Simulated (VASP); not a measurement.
A run of VASP 6.6.1:

Contents of INCAR:

```
  PREC = Accurate
  ENCUT = 600
  EDIFF = 1E-6
  ISMEAR = 0
  SIGMA = 0.1
  LREAL = False
  LASPH = True
  NELM = 120
  ALGO = Normal
  ISIF = 2
  LWAVE = False
  LCHARG = False
  GGA = PE
  NBANDS = 50
  GGA_COMPAT = False
```

Contents of KPOINTS:

```
Automatic mesh
0
Gamma
  12 12 4
```

Contents of POSCAR:

```
InBiO2
1.0
    3.3514948912      0.0000000000      0.0000000000
   -1.6757474456      2.9024797164      0.0000000000
    0.0000000000      0.0000000000     13.8582978279
In Bi O
2 2 4
Direct
    0.0000000000      0.0000000000      0.0000000000
    0.0000000000      0.0000000000      0.5000000000
    0.6666666667      0.3333333333      0.7500000000
    0.3333333333      0.6666666667      0.2500000000
    0.6666666667      0.3333333333      0.5788344566
    0.3333333333      0.6666666667      0.4211655434
    0.6666666667      0.3333333333      0.9211655434
    0.3333333333      0.6666666667      0.0788344566
```

Potentials or basis: VASP PAW PBE potentials, release 64 (In_d, Bi_d, O).

Launch:

```sh
$ cat potpaw_PBE.64/In_d/POTCAR potpaw_PBE.64/Bi_d/POTCAR potpaw_PBE.64/O/POTCAR > POTCAR
$ mpirun -np 1 vasp_std > vasp.out
```

Hardware: 1 thread of Intel Xeon 8259CL, with other jobs on the host.

Estimate the wall time of this run.

Run time: 16 min on 1 thread of Intel Xeon 8259CL, with other jobs on the host, peak memory 0.55 GiB. Counts: scf iterations 15, k points 57.
